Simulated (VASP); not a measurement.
# GaAs (R3m) in VASP: single point with HSE06

Aim: the single point of GaAs with HSE06.

Everything below comes from runs of VASP 6.6.1. Logs are shortened: lines on timing, memory, paths and dates and some standing lists are left out, and cuts for length are marked.

## 1. The cell of the first run

It takes space group R3m (No. 160, trigonal). The conventional cell has a = 4.127 Å, b = 4.127 Å, c = 9.696 Å, α = 90.00°, β = 90.00°, γ = 120.00°. Ga (site symmetry 3m) has 4 As at 2.46 to 2.51 Å within 3.2 Å. As (site symmetry 3m) has 4 Ga at 2.46 to 2.51 Å within 3.2 Å.

## 2. Single point, HSE06 (epitaxial 111 strain +3.0%)

The input, POSCAR:

```
GaAs
1.0
   -0.0794366462      2.8386410021      2.8386410021
    2.8386410021     -0.0794366462      2.8386410021
    2.8386410021      2.8386410021     -0.0794366462
Ga As
1 1
Direct
   -0.0017110501     -0.0017110501     -0.0017110501
    0.2517110501      0.2517110501      0.2517110501
```

The input, INCAR.step1:

```
PREC = Accurate
ENCUT = 520
EDIFF = 1E-5
ISMEAR = -1
SIGMA = 0.02
LREAL = F
LASPH = T
NELM = 60
ALGO = Normal
ISIF = 2
LWAVE = T
LCHARG = F
NBANDS = 16
GGA = PE
KPAR = 4
```

The input, INCAR.step2:

```
PREC = Accurate
ENCUT = 520
EDIFF = 1E-7
ISMEAR = -1
SIGMA = 0.02
LREAL = F
LASPH = T
NELM = 60
ALGO = Normal
ISIF = 2
LWAVE = F
LCHARG = F
GGA = PE
LHFCALC = T
HFSCREEN = 0.2079
PRECFOCK = Normal
NBANDS = 16
ISTART = 1
KPAR = 4
```

The input, KPOINTS:

```
regular mesh
0
Gamma
  6 6 6
```

Potentials or basis: VASP PAW PBE potentials, release 64 (Ga_d, As).

On the command line:

```bash
$ cat potpaw_PBE.64/Ga_d/POTCAR potpaw_PBE.64/As/POTCAR > POTCAR
$ cp INCAR.step1 INCAR
$ mpirun -np 4 vasp_std > vasp.out
$ cp INCAR.step2 INCAR
$ mpirun -np 4 vasp_std > vasp.out
```

OUTCAR:

```text
PREC = Accurate
   ENCUT = 520
   EDIFF = 1E-7
   ISMEAR = -1
   LREAL = F
   LASPH = T
   NELM = 60
   ISIF = 2
   GGA = PE
   LHFCALC = T
   HFSCREEN = 0.2079
   PRECFOCK = Normal
   ISTART = 1

 ion  position               nearest neighbor table
   1  0.998  0.998  0.998-   2 2.46   2 2.51   2 2.51   2 2.51
   2  0.252  0.252  0.252-   1 2.46   1 2.51   1 2.51   1 2.51

  LATTYP: Found a trigonal (rhomboedric) cell.
 ALAT       =     4.0152304614
 COS(alpha) =     0.4718312119

  Lattice vectors:

 A1 = (  -0.0794366462,   2.8386410021,   2.8386410021)
 A2 = (   2.8386410021,  -0.0794366462,   2.8386410021)
 A3 = (   2.8386410021,   2.8386410021,  -0.0794366462)

Analysis of symmetry for initial positions (statically):
=====================================================================
 Subroutine PRICEL returns:
 Original cell was already a primitive cell.

 Routine SETGRP: Setting up the symmetry group for a
 trigonal (rhombohedral) supercell.

 Subroutine GETGRP returns: Found  6 space group operations
 (whereof  6 operations were pure point group operations)
 out of a pool of 12 trial point group operations.

The static configuration has the point symmetry C_3v.

Analysis of symmetry for dynamics (positions and initial velocities):
=====================================================================
 Subroutine PRICEL returns:
 Original cell was already a primitive cell.

 Routine SETGRP: Setting up the symmetry group for a
 trigonal (rhombohedral) supercell.

 Subroutine GETGRP returns: Found  6 space group operations
 (whereof  6 operations were pure point group operations)
 out of a pool of 12 trial point group operations.

The dynamic configuration has the point symmetry C_3v.

 Subroutine INISYM returns: Found  6 space group operations
 (whereof  6 operations are pure point group operations),
 and found     1 'primitive' translations

----------------------------------------------------------------------------------------

                                     Primitive cell

  volume of cell :      47.6666

  direct lattice vectors                    reciprocal lattice vectors
    -0.079436646  2.838641002  2.838641002    -0.168914187  0.173777174  0.173777174
     2.838641002 -0.079436646  2.838641002     0.173777174 -0.168914187  0.173777174
     2.838641002  2.838641002 -0.079436646     0.173777174  0.173777174 -0.168914187

  length of vectors
     4.015230461  4.015230461  4.015230461     0.298209683  0.298209683  0.298209683

  position of ions in fractional coordinates (direct lattice)
     0.998288950  0.998288950  0.998288950
     0.251711050  0.251711050  0.251711050

  ion indices of the primitive-cell ions
   primitive index   ion index
                 1           1
                 2           2

----------------------------------------------------------------------------------------

 KPOINTS: regular mesh

Automatic generation of k-mesh.
 Grid dimensions read from file:
 generate k-points for:    6    6    6

 Generating k-lattice:

  Cartesian coordinates                     Fractional coordinates (reciprocal lattice)
    -0.028152364  0.028962862  0.028962862     0.166666667  0.000000000 -0.000000000
     0.028962862 -0.028152364  0.028962862     0.000000000  0.166666667 -0.000000000
     0.028962862  0.028962862 -0.028152364     0.000000000  0.000000000  0.166666667

  Length of vectors
     0.049701614  0.049701614  0.049701614

  Shift w.r.t. Gamma in fractional coordinates (k-lattice)
     0.000000000  0.000000000  0.000000000

 Subroutine IBZKPT returns following result:
 ===========================================

 Found     32 irreducible k-points:

 Following reciprocal coordinates:
            Coordinates               Weight
  0.000000  0.000000  0.000000      1.000000
  0.166667  0.000000  0.000000      6.000000
  0.333333  0.000000  0.000000      6.000000
  0.500000  0.000000  0.000000      3.000000
  0.166667  0.166667  0.000000      6.000000
  0.333333  0.166667  0.000000     12.000000
[... 16 lines left out ...]
  0.500000  0.500000  0.166667      6.000000
 -0.333333  0.500000  0.166667     12.000000
 [... further k-points ...]
   k-points           NKPTS =     32   k-points in BZ     NKDIM =    216   number of bands    NBANDS=     16
   number of dos      NEDOS =    301   number of ions     NIONS =      2
   total plane-waves  NPLWV =  27000
   dimension x,y,z NGX =    30 NGY =   30 NGZ =   30
   dimension x,y,z NGXF=    60 NGYF=   60 NGZF=   60
   ions per type =               1   1
   NGX,Y,Z   is equivalent  to a cutoff of  12.42, 12.42, 12.42 a.u.
   NGXF,Y,Z  is equivalent  to a cutoff of  24.84, 24.84, 24.84 a.u.
 SYSTEM =  unknown system
   PREC   = accura    normal or accurate (medium, high low for compatibility)
   ISTART =      1    job   : 0-new  1-cont  2-samecut
   ICHARG =      0    charge: 1-file 2-atom 10-const
   ISPIN  =      1    spin polarized calculation?
   LNONCOLLINEAR =      F non collinear calculations
   LSORBIT =      F    spin-orbit coupling
   LASPH  =      T    aspherical Exc in radial PAW
   ENCUT  =  520.0 eV  38.22 Ry    6.18 a.u.   7.47  7.47  7.47*2*pi/ulx,y,z
   NELM   =     60;   NELMIN=  2; NELMDL=  0     # of ELM steps
   EDIFF  = 0.1E-06   stopping-criterion for ELM
   LREAL  =      F    real-space projection
   EDIFFG = 0.1E-05   stopping-criterion for IOM
   NSW    =      0    number of steps for IOM
   IBRION =     -1    ionic relax: 0-MD 1-quasi-New 2-CG
   NFREE  =      0    steps in history (QN), initial steepest desc. (CG)
   ISIF   =      2    stress and relaxation
   ISYM   =      3    0-nonsym 1-usesym 2-fastsym
   POTIM  = 0.5000    time-step for ionic-motion
   TEBEG  =    0.0;   TEEND  =   0.0 temperature during run
   PSTRESS=    0.0 pullay stress
   NELECT =      18.0000    total number of electrons
   NUPDOWN=      -1.0000    fix difference up-down
   EMIN   =  10.00;   EMAX   =-10.00  energy-range for DOS
   EFERMI =   0.00;   METHOD = LEGACY
   ISMEAR =    -1;   SIGMA  =   0.02  broadening in eV -4-tet -1-fermi 0-gaus
   EFERMI_NEDOS =   21; number of points for ismear=-14 and -15
   IALGO  =     38    algorithm
   IMIX   =      1    mixing-type and parameters
     AMIX     =   0.40;   BMIX     =  1.00
     AMIX_MAG =   1.60;   BMIX_MAG =  1.00
  volume/ion in A,a.u.               =      23.83       160.84
  Fermi-wavevector in a.u.,A,eV,Ry     =   1.183298  2.236109 19.050799  1.400194
  Thomas-Fermi vector in A             =   2.319535
   LORBIT       =      0    0 simple, 1 ext, 2 COOP (PROOUT), +10 PAW based schemes
   GGA     = PE    functional components
   LHFCALC =     T    Hartree Fock is set to
   PRECFOCK=normal    Normal, Fast or Accurate (Low or Medium for compatibility)
   ENCUT4O =  -1.0   cutoff for four orbital integrals eV
   NKREDX  =     1    reduce k-point grid by
   NKREDY  =     1    reduce k-point grid by
   NKREDZ  =     1    reduce k-point grid by
   AEXX    =    0.2500 exact exchange contribution
   HFSCREEN=    0.2079 screening length (either q_TF or 0.3 A-1)
   HFSCREENC=   0.2079 screening length for correlation (either q_TF or 0.3 A-1)
   ENCUTFOCK=  -1.0 apply spherical cutoff to Coloumb kernel
   IVDW    =     0    specifies the selected vdW correction
   LEPSILON=     F    determine dielectric tensor
   LRPA    =     F    only Hartree local field effects (RPA)
 non-spin polarized calculation
  energy-cutoff  :      520.00
  volume of cell :       47.67
 maximum number of plane-waves:      1303
 NGX is ok and might be reduce to    30
  NGX = 24; NGY = 24; NGZ = 24

 number of electron      18.0000002 magnetization

 Free energy of the ion-electron system (eV)
  ---------------------------------------------------
  ext. energy  EPLUGINS =         0.00000000
  ---------------------------------------------------
  free energy    TOTEN  =        -9.81256320 eV

  energy without entropy =       -9.81256320  energy(sigma->0) =       -9.81256320

 E-fermi :   3.5530     XC(G=0):  -7.7812

 val. band max:        3.1806122758   @ k =   0.0000   0.0000   0.0000
 cond. band min:       3.9590514356   @ k =   0.0000   0.0000   0.0000
 fundamental gap:      0.7784391598
 Fermi energy:         3.5529694779

 k-point     1 :       0.0000    0.0000    0.0000
  band No.  band energies     occupation
      1     -14.2842      2.00000
      2     -14.2822      2.00000
      3     -14.2822      2.00000
      4     -14.2140      2.00000
      5     -14.2140      2.00000
      6     -10.5376      2.00000
[... 8 lines left out ...]
     15      13.9808      0.00000
     16      13.9808      0.00000

 k-point     2 :       0.1667    0.0000    0.0000
  band No.  band energies     occupation
      1     -14.2931      2.00000
      2     -14.2792      2.00000
      3     -14.2779      2.00000
      4     -14.2145      2.00000
      5     -14.2137      2.00000
      6     -10.2256      2.00000
[... 8 lines left out ...]
     15      12.8063      0.00000
     16      13.1430      0.00000

 k-point     3 :       0.3333    0.0000    0.0000
  band No.  band energies     occupation
      1     -14.3129      2.00000
      2     -14.2718      2.00000
      3     -14.2704      2.00000
      4     -14.2147      2.00000
      5     -14.2120      2.00000
      6      -9.4211      2.00000
[... 8 lines left out ...]
     15      13.2362      0.00000
     16      13.9265      0.00000

 k-point     4 :       0.5000    0.0000    0.0000
  band No.  band energies     occupation
      1     -14.3225      2.00000
      2     -14.2689      2.00000
      3     -14.2672      2.00000
      4     -14.2141      2.00000
      5     -14.2104      2.00000
      6      -8.8369      2.00000
[... 8 lines left out ...]
     15      15.2902      0.00000
     16      15.6587      0.00000
[... 324 lines left out ...]
 k-point    22 :      -0.1667    0.3333    0.1667
  band No.  band energies     occupation
      1     -14.3300      2.00000
      2     -14.2633      2.00000
      3     -14.2567      2.00000
      4     -14.2212      2.00000
      5     -14.2102      2.00000
      6      -8.7661      2.00000
[... 8 lines left out ...]
     15      14.7976      0.00000
     16      16.7269      0.00000

 k-point    23 :       0.5000    0.5000    0.1667
  band No.  band energies     occupation
      1     -14.3446      2.00000
      2     -14.2550      2.00000
      3     -14.2496      2.00000
      4     -14.2261      2.00000
      5     -14.2065      2.00000
      6      -8.2312      2.00000
[... 8 lines left out ...]
     15      16.4448      0.00000
     16      16.9249      0.00000

 k-point    24 :      -0.3333    0.5000    0.1667
  band No.  band energies     occupation
      1     -14.3434      2.00000
      2     -14.2567      2.00000
      3     -14.2477      2.00000
      4     -14.2250      2.00000
      5     -14.2085      2.00000
      6      -7.9996      2.00000
[... 8 lines left out ...]
     15      15.9839      0.00000
     16      17.1798      0.00000

 [... further k-points ...]

------------------------ aborting loop because EDIFF is reached ----------------------------------------

  FORCE on cell =-STRESS in cart. coord.  units (eV):
  Direction    XX          YY          ZZ          XY          YZ          ZX
  --------------------------------------------------------------------------------------
  -------------------------------------------------------------------------------------
  Total       -0.7812030     -0.7812030     -0.7812030      0.4514119      0.4514119      0.4514119
  in kB      -26.2578947    -26.2578947    -26.2578947     15.1729138     15.1729138     15.1729138
  external PRESSURE =     -26.2578947 kB  Pullay stress =       0.0000000 kB

 VOLUME and BASIS-vectors are now :
 -----------------------------------------------------------------------------
  energy-cutoff  :      520.00
  volume of cell :       47.67
      direct lattice vectors                 reciprocal lattice vectors
    -0.079436646  2.838641002  2.838641002    -0.168914187  0.173777174  0.173777174
     2.838641002 -0.079436646  2.838641002     0.173777174 -0.168914187  0.173777174
     2.838641002  2.838641002 -0.079436646     0.173777174  0.173777174 -0.168914187

 POSITION                                       TOTAL-FORCE (eV/Angst)
 -----------------------------------------------------------------------------------
      5.58827      5.58827      5.58827        -0.000666     -0.000666     -0.000666
      1.40904      1.40904      1.40904         0.000666      0.000666      0.000666
 -----------------------------------------------------------------------------------
    total drift:                                0.000296      0.000295      0.000316

  FREE ENERGIE OF THE ION-ELECTRON SYSTEM (eV)
  ---------------------------------------------------
  free  energy   TOTEN  =        -9.8125631987 eV

  energy  without entropy=       -9.8125631987  energy(sigma->0) =       -9.81256320
```

Run time: 37 min. Hardware: 4 MPI ranks of AMD EPYC 9755, shared host; peak memory 0.27 GiB.

What came out:

| Item | Value |
| --- | --- |
| Free energy | -9.8126 eV |
| Pressure | -2.6 GPa |
| Band gap on the k mesh | 0.78 eV |

Caveat: the cell differs from its parent crystal (epitaxial 111 strain +3.0%); the PAW data sets were made with another functional, which shifts forces and pressure a little. A k mesh can miss the band edges.
